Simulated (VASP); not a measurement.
A run of VASP 6.6.1:

File INCAR:

```
SYSTEM = Cd4Se3S
ALGO = Normal
EDIFF = 1E-6
ENCUT = 500
GGA = PE
GGA_COMPAT = .FALSE.
ISIF = 2
ISMEAR = 0
LASPH = .TRUE.
LCHARG = .FALSE.
LREAL = .FALSE.
LWAVE = .FALSE.
NBANDS = 46
NELM = 120
PREC = Accurate
SIGMA = 0.01
```

Contents of KPOINTS:

```
k-points
0
G
  6 6 6
  0 0 0
```

Contents of POSCAR:

```
Cd4Se3S
1.0
   -3.0642918000      3.0642918000      6.1252556000
    3.0642918000     -3.0642918000      6.1252556000
    3.0642918000      3.0642918000     -6.1252556000
Cd Se S
4 3 1
Direct
    0.1206130000      0.1206130000      0.4852210000
    0.8793870000      0.3646080000      0.0000000000
    0.6353920000      0.6353920000      0.5147790000
    0.3646080000      0.8793870000      0.0000000000
    0.5000000000      0.5000000000      0.0000000000
    0.2500000000      0.7500000000      0.5000000000
    0.7500000000      0.2500000000      0.5000000000
    0.0000000000      0.0000000000      0.0000000000
```

Potentials or basis: VASP PAW PBE potentials, release 64 (Cd, Se, S).

Launch:

```bash
$ cat potpaw_PBE.64/Cd/POTCAR potpaw_PBE.64/Se/POTCAR potpaw_PBE.64/S/POTCAR > POTCAR
$ mpirun -np 1 vasp_std > vasp.out
```

Hardware: 1 thread of Oxide Virtual Turin-like Processor, with other jobs on the host.

Estimate the wall time of this run.

Wall time 5.7 min on 1 thread of Oxide Virtual Turin-like Processor, with other jobs on the host, peak memory 0.54 GiB. Counts: scf iterations 16, k points 30.
